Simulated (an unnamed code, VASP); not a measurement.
## Two plane-wave programs on CuMo7

The input INCAR:

```
SYSTEM = CuMo7
PREC = Accurate ; ENCUT = 520
EDIFF = 1E-6 ; ISMEAR = 0
SIGMA = 0.2 ; LREAL = .False.
LASPH = .True. ; NELM = 100
ALGO = Fast ; ISIF = 2
LWAVE = .False. ; LCHARG = .False.
GGA = PE ; NBANDS = 64
```

KPOINTS

```
Automatic mesh
0
Gamma
  8 8 2
  0 0 0
```

Contents of POSCAR:

```
CuMo7
1.0
    1.5837724237     -2.1978411897      0.0000000000
    1.5837724237      2.1978411897      0.0000000000
    0.0000000000      0.0000000000     17.6957928795
Cu Mo
1 7
Direct
    0.0000000000      0.0000000000      1.0000000000
    0.5000000000      0.5000000000      0.3724327897
    0.0000000000      0.0000000000      0.5000000000
    0.5000000000      0.5000000000      0.6275672103
    0.5000000000      0.5000000000      0.8797140713
    0.5000000000      0.5000000000      0.1202859287
    0.0000000000      0.0000000000      0.7547420554
    1.0000000000      1.0000000000      0.2452579446
```

Input for the unnamed code:

```yaml
crystal:
  lattice:
    - [1.5837724237, -2.1978411897, 0.0]
    - [1.5837724237, 2.1978411897, 0.0]
    - [0.0, 0.0, 17.6957928795]
  atoms:
    - { symbol: Cu, position: [0.0, 0.0, 1.0] }
    - { symbol: Mo, position: [0.5, 0.5, 0.3724327897] }
    - { symbol: Mo, position: [0.0, 0.0, 0.5] }
    - { symbol: Mo, position: [0.5, 0.5, 0.6275672103] }
    - { symbol: Mo, position: [0.5, 0.5, 0.8797140713] }
    - { symbol: Mo, position: [0.5, 0.5, 0.1202859287] }
    - { symbol: Mo, position: [0.0, 0.0, 0.7547420554] }
    - { symbol: Mo, position: [1.0, 1.0, 0.2452579446] }
basis:
  ecutwfc: 420
kpoints:
  mp_grid: { grid: [8, 8, 2] }
hamiltonian:
  xc: pbe
scf:
  occupations: { method: gaussian, width: 0.2 }
  lower_state_search: "off"
output:
  forces: true
  stress: true
  eigenvalues: true
```

Alike in both runs: task single point; functional PBE; k mesh 8 × 8 × 2; occupations gaussian, width 0.2 eV; no spin polarisation.

```csv
,VASP,unnamed code
version,VASP 6.6.1,unnamed code
potentials or method,"VASP PAW PBE potentials, release 64 (Cu, Mo_sv)","scalar-relativistic, plane waves, PAW"
plane-wave cutoff (eV),520,420
valence electrons in the cell,109,117
```

VASP gave:

| Property | Result |
| --- | --- |
| gap on the k mesh at the Fermi level (eV) | none |
| pressure (GPa) | 1.0 |
| traceless stress, the component that is largest in VASP (GPa) | -0.92 |
| rms of the force components (eV/Å) | 0.017 |

Question: What did the unnamed code give for the same quantities?

Answer: gap on the k mesh at the Fermi level (eV): none; pressure (GPa): 0.5; traceless stress, the component that is largest in VASP (GPa): -0.91; rms of the force components (eV/Å): 0.017.

Atom by atom the forces differ by 0.002 eV/Å (rms over components). A gap of «none» marks a metal or a gap that the smearing closes. VASP's potentials hold 109 valence electrons a cell and the unnamed code's 117, so a difference there can come from the potentials and not from the codes.

Run times:

|  | unnamed code | VASP |
| --- | --- | --- |
| wall time | 20 s | not given |
| run on | 1 thread | 1 core |
| processor | Intel Xeon at 2.7 GHz | Intel Xeon 6975P-C (Granite Rapids) |
| launch command | `dft run input.yaml --threads 1 --pin off --max-ram 2560MiB --backend cpu --events-out ev --progress --plain --runs-dir out` | `mpirun -np 1 vasp_std > vasp.out` |

Each run was timed once on a host shared with other jobs, which can slow it. A run may also have computed things that aren't shown. The unnamed code was a development build.
